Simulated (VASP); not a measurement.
Write the native input for VASP 6.6.1 that does the following.

| Quantity | Value |
| --- | --- |
| Task | single point |
| Functional | PBE |
| Potentials or basis | VASP PAW PBE potentials, release 64 (Sn_d, Se) |
| Cutoff | 520 eV |
| k mesh | 12 × 12 × 12 |
| Occupations | gaussian, width 0.15 eV |
| Spin | no spin polarisation |
| Dipole correction | no |
| Further INCAR settings | ALGO = Normal; EDIFF = 1e-06; NBANDS = 32 |

The structure of Sn3Se lies in POSCAR:

```
Sn3Se
1.0
    5.0296560833      1.2574140208      1.2574140208
    1.2574140208      5.0296560833      1.2574140208
    1.2574140208      1.2574140208      5.0296560833
Sn Se
3 1
Direct
    0.0000000000      0.5000000000      0.5000000000
    0.5000000000      0.0000000000      0.5000000000
    0.5000000000      0.5000000000      0.0000000000
    0.0000000000      0.0000000000      0.0000000000
```

This cell differs from its parent crystal: ratio of the length along [111] to the lengths across it x 2.0, volume and fractional coordinates fixed.

These files were run (other wordings do the same):

INCAR

```
SYSTEM = Sn3Se
ALGO = Normal
EDIFF = 1E-6
ENCUT = 520
GGA = PE
ISIF = 2
ISMEAR = 0
LASPH = .TRUE.
LCHARG = .FALSE.
LREAL = .FALSE.
LWAVE = .FALSE.
NBANDS = 32
NELM = 80
PREC = Accurate
SIGMA = 0.15
```

KPOINTS

```
k-points
0
G
  12 12 12
  0 0 0
```

Potentials or basis: VASP PAW PBE potentials, release 64 (Sn_d, Se).

The run is started by

```sh
$ cat potpaw_PBE.64/Sn_d/POTCAR potpaw_PBE.64/Se/POTCAR > POTCAR
$ mpirun -np 1 vasp_std > vasp.out
```

It gave:

- Pressure: 31.7 GPa
- Band gap on the k mesh: zero (bands 24 and 25 overlap by 0.67 eV)

Caveat: the cell stands under pressure; semilocal functionals underestimate gaps, and a narrow one can read as zero; spin-orbit coupling is left out, which moves the levels of the heavy elements.

It took 4.7 min on 1 thread of Intel(R) Xeon(R) 6975P-C (Granite Rapids) (shared host), peak memory 0.63 GiB.
